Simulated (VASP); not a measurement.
# In (C2/c) in VASP: a series of runs

In is run at these levels: BLYP; tasks: single point.

All numbers are computed with VASP 6.6.1; they aren't measurements. Logs are shortened: lines on timing, memory, paths and dates and some standing lists are left out, and cuts for length are marked.

### 1 The cell of the first run

The typed cell holds 2 atoms: a = 5.218 Å, b = 5.218 Å, c = 3.824 Å, α = 89.99°, β = 89.99°, γ = 143.83°.

### 2 Single point, BLYP (30.72 Å³/atom)

INCAR

```
SYSTEM = In
  PREC = Accurate
  ENCUT = 500
  EDIFF = 1E-6
  ISMEAR = -1
  SIGMA = 0.1
  LREAL = .FALSE.
  LASPH = .TRUE.
  NELM = 120
  ALGO = Normal
  ISIF = 2
  LWAVE = .FALSE.
  LCHARG = .TRUE.
  GGA = B5
  ALDAX = 1.0
  AGGAX = 1.0
  AGGAC = 1.0
  ALDAC = 0.0
  LELF = .TRUE.
  LVHAR = .TRUE.
  NBANDS = 20
  GGA_COMPAT = .FALSE.
```

KPOINTS

```
Automatic mesh
0
G
  11 11 9
  0 0 0
```

POSCAR

```
In
1.0
   -3.2804349074      3.7342889975      1.5875083272
    3.7342889975     -3.2804349074      1.5875083272
    2.6504314398      2.6504314398     -0.7562737300
In
2
Direct
    0.0067000097      0.9932999903      0.0000000000
    0.7432999903      0.2567000097      0.5000000000
```

Potentials or basis: VASP PAW PBE potentials, release 64 (In_d).

On the command line:

```bash
$ cat potpaw_PBE.64/In_d/POTCAR > POTCAR
$ mpirun -np 1 vasp_std > vasp.out
```

OUTCAR:

```text
SYSTEM = In
   PREC = Accurate
   ENCUT = 500
   EDIFF = 1E-6
   ISMEAR = -1
   LREAL = .FALSE.
   LASPH = .TRUE.
   NELM = 120
   ISIF = 2
   GGA = B5

 ion  position               nearest neighbor table
   1  0.007  0.993  0.000-   2 3.24   2 3.24   2 3.43   2 3.43   2 3.43   2 3.43
   2  0.743  0.257  0.500-   1 3.24   1 3.24   1 3.43   1 3.43   1 3.43   1 3.43

  LATTYP: Found a base centered monoclinic cell.
 ALAT       =     3.2392434033
 B/A-ratio  =     3.0625416023
 C/A-ratio  =     1.1804639577
 COS(beta)  =    -0.0003743353

  Lattice vectors:

 A1 = (   3.2804349074,  -3.7342889975,  -1.5875083272)
 A2 = (  -3.7342889975,   3.2804349074,  -1.5875083272)
 A3 = (   2.6504314398,   2.6504314398,  -0.7562737300)

Analysis of symmetry for initial positions (statically):
=====================================================================
 Subroutine PRICEL returns:
 Original cell was already a primitive cell.

 Routine SETGRP: Setting up the symmetry group for a
 base centered monoclinic supercell.

 Subroutine GETGRP returns: Found  4 space group operations
 (whereof  2 operations were pure point group operations)
 out of a pool of  4 trial point group operations.

The static configuration has the point symmetry C_2 .
 The point group associated with its full space group is C_2h.

Analysis of symmetry for dynamics (positions and initial velocities):
=====================================================================
 Subroutine PRICEL returns:
 Original cell was already a primitive cell.

 Routine SETGRP: Setting up the symmetry group for a
 base centered monoclinic supercell.

 Subroutine GETGRP returns: Found  4 space group operations
 (whereof  2 operations were pure point group operations)
 out of a pool of  4 trial point group operations.

The dynamic configuration has the point symmetry C_2 .
 The point group associated with its full space group is C_2h.

 Subroutine INISYM returns: Found  4 space group operations
 (whereof  2 operations are pure point group operations),
 and found     1 'primitive' translations

----------------------------------------------------------------------------------------

                                     Primitive cell

  volume of cell :      61.4378

  direct lattice vectors                    reciprocal lattice vectors
    -3.280434907  3.734288998  1.587508327    -0.028104458  0.114452828  0.302615874
     3.734288998 -3.280434907  1.587508327     0.114452828 -0.028104458  0.302615874
     2.650431440  2.650431440 -0.756273730     0.181255479  0.181255479 -0.051819281

  length of vectors
     5.217887522  5.217887522  3.823810088     0.324754796  0.324754796  0.261519282

  position of ions in fractional coordinates (direct lattice)
     0.006700010  0.993299990  1.000000000
     0.743299990  0.256700010  0.500000000

  ion indices of the primitive-cell ions
   primitive index   ion index
                 1           1
                 2           2

----------------------------------------------------------------------------------------

 KPOINTS: Automatic mesh

Automatic generation of k-mesh.
 Grid dimensions read from file:
 generate k-points for:   11   11    9

 Generating k-lattice:

  Cartesian coordinates                     Fractional coordinates (reciprocal lattice)
    -0.002554951  0.010404803  0.027510534     0.090909091 -0.000000000  0.000000000
     0.010404803 -0.002554951  0.027510534    -0.000000000  0.090909091  0.000000000
     0.020139498  0.020139498 -0.005757698     0.000000000  0.000000000  0.111111111

  Length of vectors
     0.029523163  0.029523163  0.029057698

  Shift w.r.t. Gamma in fractional coordinates (k-lattice)
     0.000000000  0.000000000  0.000000000

 Subroutine IBZKPT returns following result:
 ===========================================

 Found    300 irreducible k-points:

 Following reciprocal coordinates:
            Coordinates               Weight
  0.000000  0.000000  0.000000      1.000000
  0.090909  0.000000  0.000000      4.000000
  0.181818  0.000000  0.000000      4.000000
  0.272727  0.000000  0.000000      4.000000
  0.363636  0.000000 -0.000000      4.000000
  0.454545 -0.000000 -0.000000      4.000000
[... 16 lines left out ...]
 -0.272727  0.181818  0.000000      4.000000
 -0.181818  0.181818  0.000000      2.000000
 [... further k-points ...]
   k-points           NKPTS =    300   k-points in BZ     NKDIM =    300   number of bands    NBANDS=     20
   number of dos      NEDOS =    301   number of ions     NIONS =      2
   total plane-waves  NPLWV =  44800
   dimension x,y,z NGX =    40 NGY =   40 NGZ =   28
   dimension x,y,z NGXF=    80 NGYF=   80 NGZF=   56
   ions per type =               2
   NGX,Y,Z   is equivalent  to a cutoff of  12.74, 12.74, 12.17 a.u.
   NGXF,Y,Z  is equivalent  to a cutoff of  25.49, 25.49, 24.35 a.u.
 SYSTEM =  In
   PREC   = accura    normal or accurate (medium, high low for compatibility)
   ISTART =      0    job   : 0-new  1-cont  2-samecut
   ICHARG =      2    charge: 1-file 2-atom 10-const
   ISPIN  =      1    spin polarized calculation?
   LNONCOLLINEAR =      F non collinear calculations
   LSORBIT =      F    spin-orbit coupling
   LASPH  =      T    aspherical Exc in radial PAW
   ENCUT  =  500.0 eV  36.75 Ry    6.06 a.u.   9.51  9.51  6.97*2*pi/ulx,y,z
   NELM   =    120;   NELMIN=  2; NELMDL= -5     # of ELM steps
   EDIFF  = 0.1E-05   stopping-criterion for ELM
   LREAL  =      F    real-space projection
   EDIFFG = 0.1E-04   stopping-criterion for IOM
   NSW    =      0    number of steps for IOM
   IBRION =     -1    ionic relax: 0-MD 1-quasi-New 2-CG
   NFREE  =      0    steps in history (QN), initial steepest desc. (CG)
   ISIF   =      2    stress and relaxation
   ISYM   =      2    0-nonsym 1-usesym 2-fastsym
   POTIM  = 0.5000    time-step for ionic-motion
   TEBEG  =    0.0;   TEEND  =   0.0 temperature during run
   PSTRESS=    0.0 pullay stress
   NELECT =      26.0000    total number of electrons
   NUPDOWN=      -1.0000    fix difference up-down
   EMIN   =  10.00;   EMAX   =-10.00  energy-range for DOS
   EFERMI =   0.00;   METHOD = LEGACY
   ISMEAR =    -1;   SIGMA  =   0.10  broadening in eV -4-tet -1-fermi 0-gaus
   EFERMI_NEDOS =   21; number of points for ismear=-14 and -15
   IALGO  =     38    algorithm
   IMIX   =      4    mixing-type and parameters
     AMIX     =   0.40;   BMIX     =  1.00
     AMIX_MAG =   1.60;   BMIX_MAG =  1.00
  volume/ion in A,a.u.               =      30.72       207.30
  Fermi-wavevector in a.u.,A,eV,Ry     =   1.229101  2.322664 20.554165  1.510689
  Thomas-Fermi vector in A             =   2.364001
   LORBIT       =      0    0 simple, 1 ext, 2 COOP (PROOUT), +10 PAW based schemes
   GGA     = B5    functional components
   LHFCALC =     F    Hartree Fock is set to
   AEXX    =    0.0000 exact exchange contribution
   IVDW    =     0    specifies the selected vdW correction
   LEPSILON=     F    determine dielectric tensor
   LRPA    =     F    only Hartree local field effects (RPA)
 non-spin polarized calculation
  energy-cutoff  :      500.00
  volume of cell :       61.44
 maximum number of plane-waves:      1574
 NGX is ok and might be reduce to    40

 number of electron      25.9999993 magnetization

 Free energy of the ion-electron system (eV)
  ---------------------------------------------------
  ext. energy  EPLUGINS =         0.00000000
  ---------------------------------------------------
  free energy    TOTEN  =        -3.75210258 eV

  energy without entropy =       -3.71847088  energy(sigma->0) =       -3.73528673

 E-fermi :   6.2813     XC(G=0):  -8.8739

 val. band max:        6.2768391198   @ k =   0.1818   0.1818   0.2222
 cond. band min:       6.3207362252   @ k =   0.4545   0.4545   0.2222
 fundamental gap:      0.0438971054
 Fermi energy:         6.2813305265

 k-point     1 :       0.0000    0.0000    0.0000
  band No.  band energies     occupation
      1      -8.4623      2.00000
      2      -8.4561      2.00000
      3      -8.4527      2.00000
      4      -8.3757      2.00000
      5      -8.1610      2.00000
      6      -8.1605      2.00000
[... 12 lines left out ...]
     19      14.2427      0.00000
     20      16.5454      0.00000

 k-point     2 :       0.0909    0.0000    0.0000
  band No.  band energies     occupation
      1      -8.4469      2.00000
      2      -8.4446      2.00000
      3      -8.4271      2.00000
      4      -8.3594      2.00000
      5      -8.1731      2.00000
      6      -8.1695      2.00000
[... 12 lines left out ...]
     19      14.4932      0.00000
     20      17.5710      0.00000

 k-point     3 :       0.1818    0.0000    0.0000
  band No.  band energies     occupation
      1      -8.4315      2.00000
      2      -8.4013      2.00000
      3      -8.3688      2.00000
      4      -8.2982      2.00000
      5      -8.2056      2.00000
      6      -8.2036      2.00000
[... 12 lines left out ...]
     19      14.6686      0.00000
     20      18.0826      0.00000

 k-point     4 :       0.2727    0.0000    0.0000
  band No.  band energies     occupation
      1      -8.4122      2.00000
      2      -8.3684      2.00000
      3      -8.2999      2.00000
      4      -8.2789      2.00000
      5      -8.2530      2.00000
      6      -8.1888      2.00000
[... 12 lines left out ...]
     19      14.8302      0.00000
     20      17.3626      0.00000

 k-point     5 :       0.3636    0.0000   -0.0000
  band No.  band energies     occupation
      1      -8.3968      2.00000
      2      -8.3502      2.00000
      3      -8.3153      2.00000
      4      -8.2974      2.00000
      5      -8.2703      2.00000
      6      -8.2067      2.00000
[... 12 lines left out ...]
     19      14.5294      0.00000
     20      15.9350      0.00000
[... 353 lines left out ...]
      6      -8.2161      2.00000
[... 12 lines left out ...]
     19      13.7207      0.00000
     20      15.4900      0.00000

 k-point    22 :      -0.3636    0.1818    0.0000
  band No.  band energies     occupation
      1      -8.4101      2.00000
      2      -8.3793      2.00000
      3      -8.3591      2.00000
      4      -8.2718      2.00000
      5      -8.2381      2.00000
      6      -8.2279      2.00000
[... 12 lines left out ...]
     19      13.5575      0.00000
     20      17.3922      0.00000

 k-point    23 :      -0.2727    0.1818    0.0000
  band No.  band energies     occupation
      1      -8.4764      2.00000
      2      -8.4018      2.00000
      3      -8.3985      2.00000
      4      -8.3264      2.00000
      5      -8.2135      2.00000
      6      -8.1885      2.00000
[... 12 lines left out ...]
     19      14.2469      0.00000
     20      17.3540      0.00000

 k-point    24 :      -0.1818    0.1818    0.0000
  band No.  band energies     occupation
      1      -8.4961      2.00000
      2      -8.4251      2.00000
      3      -8.4211      2.00000
      4      -8.3520      2.00000
      5      -8.1939      2.00000
      6      -8.1767      2.00000
[... 12 lines left out ...]
     19      15.2180      0.00000
     20      15.9612      0.00000

 [... further k-points ...]

------------------------ aborting loop because EDIFF is reached ----------------------------------------

  FORCE on cell =-STRESS in cart. coord.  units (eV):
  Direction    XX          YY          ZZ          XY          YZ          ZX
  --------------------------------------------------------------------------------------
  -------------------------------------------------------------------------------------
  Total        0.3763156      0.3763156      0.3514983      0.0153869     -0.0062482     -0.0062481
  in kB        9.8135764      9.8135764      9.1663900      0.4012605     -0.1629417     -0.1629387
  external PRESSURE =       9.5978476 kB  Pullay stress =       0.0000000 kB

 VOLUME and BASIS-vectors are now :
 -----------------------------------------------------------------------------
  energy-cutoff  :      500.00
  volume of cell :       61.44
      direct lattice vectors                 reciprocal lattice vectors
    -3.280434907  3.734288998  1.587508327    -0.028104458  0.114452828  0.302615874
     3.734288998 -3.280434907  1.587508327     0.114452828 -0.028104458  0.302615874
     2.650431440  2.650431440 -0.756273730     0.181255479  0.181255479 -0.051819281

 POSITION                                       TOTAL-FORCE (eV/Angst)
 -----------------------------------------------------------------------------------
      3.68729     -3.23344      1.58751        -0.005148      0.005148     -0.000000
     -0.15454      3.25883      1.20937         0.005148     -0.005148      0.000000
 -----------------------------------------------------------------------------------
    total drift:                               -0.000000     -0.000000      0.000000

  FREE ENERGIE OF THE ION-ELECTRON SYSTEM (eV)
  ---------------------------------------------------
  free  energy   TOTEN  =        -3.7521025818 eV

  energy  without entropy=       -3.7184708845  energy(sigma->0) =       -3.73528673
```

It took 6.5 min on 1 thread of Oxide Virtual Turin-like, shared host; peak memory 0.37 GiB.

Results:

| Property | Result |
| --- | --- |
| Free energy | -3.7521 eV |
| Pressure | 1.0 GPa |
| Largest force | 0.007 eV/Å |
| Band gap on the k mesh | zero (bands 13 and 14 overlap by 5.95 eV) |

Forces in eV/Å, atoms in the order of the input:
```
In  -0.005  0.005  0.000
In   0.005 -0.005  0.000
```

Levels at points of the mesh, in eV from the Fermi level:
```
           k point  band 9  band 10  band 11  band 12  band 13  band 14  band 15  band 16  band 17  band 18
(0.00, 0.00, 0.00)  -14.40   -14.30    -8.62    -2.63    -1.72     1.76     5.43     7.21     7.28     7.82
```

Caveat: the PAW data sets were made with another functional, which shifts forces and pressure a little; spin-orbit coupling is left out, which moves the levels of the heavy elements.

### 3 Single point, BLYP (32.00 Å³/atom)

This run uses another cell than the first one, of 32.00 Å³/atom.

INCAR

```
PREC = Accurate
ENCUT = 500
EDIFF = 1E-6
ISMEAR = -1
SIGMA = 0.1
LREAL = False
LASPH = True
NELM = 120
ALGO = Normal
ISIF = 2
LWAVE = False
LCHARG = False
GGA = B5
ALDAX = 1.0
AGGAX = 1.0
AGGAC = 1.0
ALDAC = 0.0
NBANDS = 20
GGA_COMPAT = False
```

KPOINTS

```
Automatic mesh
0
Gamma
  11 11 9
```

POSCAR

```
In
1.0
   -3.3253779567      3.7854499987      1.6092577193
    3.7854499987     -3.3253779567      1.6092577193
    2.6867432321      2.6867432321     -0.7666349316
In
2
Direct
    0.0067000097      0.9932999903      0.0000000000
    0.7432999903      0.2567000097      0.5000000000
```

Potentials or basis: VASP PAW PBE potentials, release 64 (In_d).

On the command line:

```bash
$ cat potpaw_PBE.64/In_d/POTCAR > POTCAR
$ mpirun -np 1 vasp_std > vasp.out
```

It took 6.2 min on 1 thread of Oxide Virtual Turin-like, shared host; peak memory 0.38 GiB.

Results (log left out):

| Item | Value |
| --- | --- |
| Free energy | -3.7609 eV |
| Pressure | 0.0 GPa |
| Largest force | 0.008 eV/Å |
| Band gap on the k mesh | zero (bands 13 and 14 overlap by 5.73 eV) |

Forces on the atoms (eV/Å):
```
In  -0.006  0.006  0.000
In   0.006 -0.006  0.000
```

Stress tensor (GPa, compression positive):
```
 0.03  0.10 -0.03
 0.10  0.03 -0.03
-0.03 -0.03 -0.07
```

Levels at points of the mesh, in eV from the Fermi level:
```
           k point  band 10  band 11  band 12  band 13  band 14  band 15  band 16  band 17
(0.00, 0.00, 0.00)   -14.30    -8.39    -2.71    -1.62     1.73     5.35     6.97     7.03
```

Caveat: the PAW data sets were made with another functional, which shifts forces and pressure a little; spin-orbit coupling is left out, which moves the levels of the heavy elements.

(Part 1 of 2 ends here.)

The gap in the log of VASP goes by the Fermi energy; the results here count the filled bands.